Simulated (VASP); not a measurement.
SnSO, a slab with vacuum:

```
CELL_PARAMETERS angstrom
3.29018 0.00000 0.00000
-1.64509 2.84938 0.00000
0.00000 0.00000 29.11079
ATOMIC_POSITIONS crystal
Sn 0.00000 0.00000 0.31592
O 0.33333 0.66667 0.34964
S 0.66667 0.33333 0.26193
```

This cell differs from its parent crystal: strain -4.0%.

Base run:

```yaml
Program: VASP 6.6.1
Functional: r2SCAN
Potentials_or_basis: VASP PAW PBE potentials, release 64 (Sn_d, O, S)
Cutoff: 520 eV
k_mesh: 12 × 12 × 1
Occupations: gaussian, width 0.01 eV
Spin: no spin polarisation
```

Its results: band gap on the k mesh 0.94 eV; largest force 0.109 eV/Å.

The run is repeated on the same cell with these changes: functional from r2SCAN to PBE; occupations from gaussian, width 0.01 eV to fermi-dirac, width 0.02 eV. What comes out?

Band gap on the k mesh 0.55 eV; largest force 0.532 eV/Å.

Caveats: spin-orbit coupling is left out, which moves the levels of the heavy elements; the PAW data sets were made with another functional, which shifts forces and pressure a little (at least some runs); semilocal functionals underestimate gaps, and a narrow one can read as zero (at least some runs).

A k mesh can miss the band edges.

Wall times with 3 atoms in the input: PBE single point, 80 s; r2SCAN single point, 4.8 min. They ran on one MPI rank of Intel Xeon 6975P-C (Granite Rapids). Launch command: `mpirun -np 1 vasp_std > vasp.out`. Each time covers all that its run computed. The hosts were shared, so the times are rough.
